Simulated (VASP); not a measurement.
Write the native input for VASP 6.6.1 that does the following.

```yaml
Task: single point
Functional: PBE
Potentials_or_basis: VASP PAW PBE potentials, release 64 (Ba_sv, Ti_sv, O_h)
Cutoff: 1340 eV
k_mesh: 6 × 6 × 6
Occupations: gaussian, width 0.02 eV
Spin: no spin polarisation
Dipole_correction: no
Further_INCAR_settings: ALGO = Normal; EDIFF = 1e-06; NBANDS = 28
```

The structure of BaTiO3 lies in POSCAR:

```
BaTiO3
1.0
    2.7507988859      1.5881744773      2.2460312906
   -2.7507988859      1.5881744773      2.2460312906
    0.0000000000     -3.1763489545      2.2460312906
Ba Ti O
1 1 3
Direct
   -0.0042411831     -0.0042411831     -0.0042411831
    0.4958080117      0.4958080117      0.4958080117
    0.4957169410      0.4957169410      0.9956993396
    0.4957169410      0.9956993396      0.4957169410
    0.9956993396      0.4957169410      0.4957169410
```

These files were run (other wordings do the same):

INCAR

```
  ALGO = Normal
  EDIFF = 1E-6
  ENCUT = 1340
  GGA = PE
  GGA_COMPAT = F
  ISIF = 2
  ISMEAR = 0
  LASPH = T
  LCHARG = F
  LREAL = F
  LWAVE = F
  NBANDS = 28
  NELM = 120
  PREC = Accurate
  SIGMA = 0.02
```

KPOINTS

```
k-points
0
Gamma
  6 6 6
```

Potentials or basis: VASP PAW PBE potentials, release 64 (Ba_sv, Ti_sv, O_h).

Run with:

```sh
$ cat potpaw_PBE.64/Ba_sv/POTCAR potpaw_PBE.64/Ti_sv/POTCAR potpaw_PBE.64/O_h/POTCAR > POTCAR
$ mpirun -np 1 vasp_std > vasp.out
```

Results of the run:

```yaml
Pressure: 22.1 GPa
Band_gap_on_the_k_mesh: 1.92 eV (least direct gap 1.97 eV)
```

Caveat: the cell stands under pressure; spin-orbit coupling is left out, which moves the levels of the heavy elements.

Wall time 3.1 min on 1 thread of Intel(R) Xeon(R) Platinum 8259CL CPU @ 2.50GHz (Skylake/Cascade Lake), with other jobs on the host, peak memory 0.47 GiB.
